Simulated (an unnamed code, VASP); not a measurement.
**Rb2Sb: VASP beside the unnamed code**

Contents of INCAR:

```
SYSTEM = Rb2Sb
ALGO = Fast
EDIFF = 1E-7
EDIFFG = -0.04
ENCUT = 600
GGA = PE
IBRION = 2
ISIF = 3
ISMEAR = 0
LASPH = .TRUE.
LCHARG = .FALSE.
LREAL = .FALSE.
LWAVE = .FALSE.
NELM = 100
NSW = 90
PREC = Accurate
SIGMA = 0.1
```

KPOINTS

```
k-points
0
G
  4 4 4
  0 0 0
```

The input POSCAR:

```
Rb2Sb
1.0
    6.2861508111      0.0000000000      0.0000000000
    0.0000000000      6.2861508111      0.0000000000
    0.0000000000      0.0000000000      6.2861508111
Rb Sb
4 2
Direct
    0.2500000000      0.2500000000      0.2500000000
    0.2500000000      0.7500000000      0.7500000000
    0.7500000000      0.7500000000      0.2500000000
    0.7500000000      0.2500000000      0.7500000000
    0.0000000000      0.0000000000      0.0000000000
    0.5000000000      0.5000000000      0.5000000000
```

Input for the unnamed code:

```yaml
crystal:
  lattice:
    - [6.2861508111, 0.0, 0.0]
    - [0.0, 6.2861508111, 0.0]
    - [0.0, 0.0, 6.2861508111]
  atoms:
    - { symbol: Rb, position: [0.25, 0.25, 0.25] }
    - { symbol: Rb, position: [0.25, 0.75, 0.75] }
    - { symbol: Rb, position: [0.75, 0.75, 0.25] }
    - { symbol: Rb, position: [0.75, 0.25, 0.75] }
    - { symbol: Sb, position: [0.0, 0.0, 0.0] }
    - { symbol: Sb, position: [0.5, 0.5, 0.5] }
basis:
  ecutwfc: 420
kpoints:
  mp_grid: { grid: [4, 4, 4] }
hamiltonian:
  xc: pbe
scf:
  occupations: { method: gaussian, width: 0.1 }
  lower_state_search: "off"
output:
  forces: true
  stress: true
  eigenvalues: true
relax:
  adjacent_minimum: "off"
  f_tol: 0.04
  max_steps: 70
  cell: { stress_tol: 0.4 }
```

Alike in both runs: task relaxation of cell and atoms; functional PBE; k mesh 4 × 4 × 4; occupations gaussian, width 0.1 eV; no spin polarisation.

|  | VASP | unnamed code |
| --- | --- | --- |
| version | VASP 6.6.1 | unnamed code |
| potentials or method | VASP PAW PBE potentials, release 64 (Rb_sv, Sb) | scalar-relativistic, plane waves, PAW |
| plane-wave cutoff (eV) | 600 | 420 |
| valence electrons in the cell | 46 | 66 |

The unnamed code gave:

| Property | Result |
| --- | --- |
| gap on the k mesh at the Fermi level, each at its own relaxed structure (eV) | none |
| relaxed volume (Å³/atom) | 84.83 |
| relaxed length of the cell vector where the two differ most in proportion (Å) | 7.984 |

Problem. Estimate VASP's values.

Solution. gap on the k mesh at the Fermi level, each at its own relaxed structure (eV): none; relaxed volume (Å³/atom): 87.55; relaxed length of the cell vector where the two differ most in proportion (Å): 8.069.

A gap of «none» marks a metal or a gap that the smearing closes. VASP's potentials hold 46 valence electrons a cell and the unnamed code's 66, so a difference there can come from the potentials and not from the codes.

Spin-orbit coupling is off throughout. Noted on VASP's run: the volume moved by over 15 %.

Run times:

- unnamed code: 143 s of wall time on 1 thread of an Intel Xeon Platinum 8488C (Sapphire Rapids), started by `dft run input.yaml --threads 1 --pin off --max-ram 2560MiB --backend cpu --events-out ev --progress --plain --runs-dir out`.

Each run was timed once on a shared host, so it is rough. The unnamed code's time covers its whole relaxation, of 10 steps. The unnamed code was a development build.
